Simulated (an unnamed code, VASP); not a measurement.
One calculation of BaTiO3, two programs

```
CELL_PARAMETERS angstrom
3.99410 0.00000 0.00000
0.00000 3.99410 0.00000
0.00000 0.00000 3.99410
ATOMIC_POSITIONS crystal
Ba 0.00000 0.00000 0.00000
Ti 0.50000 0.50000 0.50000
O 0.50000 0.00000 0.50000
O 0.50000 0.50000 0.00000
O 0.00000 0.50000 0.50000
```

Alike in both runs: task single point; functional PBE; k mesh 6 × 6 × 6; occupations fermi-dirac, width 0.02 eV; no spin polarisation.

```csv
,VASP,unnamed code
version,VASP 6.6.1,unnamed code
potentials or method,"VASP PAW PBE potentials, release 64 (Ba_sv, Ti_sv, O_h)","plane waves, PAW"
plane-wave cutoff (eV),1340,420
valence electrons in the cell,40,40
```

|  | VASP | unnamed code | unnamed code less VASP |
| --- | --- | --- | --- |
| gap on the k mesh at the Fermi level (eV) | 1.76 | 1.82 | +0.062 |
| pressure (GPa) | 4.6 | 3.2 | -1.44 |

Spin-orbit coupling is off throughout.

How long it took:

|  | VASP | unnamed code |
| --- | --- | --- |
| wall time | not given | 1.9 s |
| run on | 1 core | 2 threads |
| processor | Intel Xeon Platinum 8488C (Sapphire Rapids) | AMD EPYC 7R13 (Zen 3) |
| launch command | `mpirun -np 1 vasp_std > vasp.out` | `dft run input.yaml --threads 2 --pin off --max-ram 29491MiB --backend cpu --events-out ev --progress --plain --runs-dir out` |

Each run was timed once on a host shared with other jobs, which can slow it. A time includes anything else that the run computed. The unnamed code was a development build. These times show the scale of the cost.
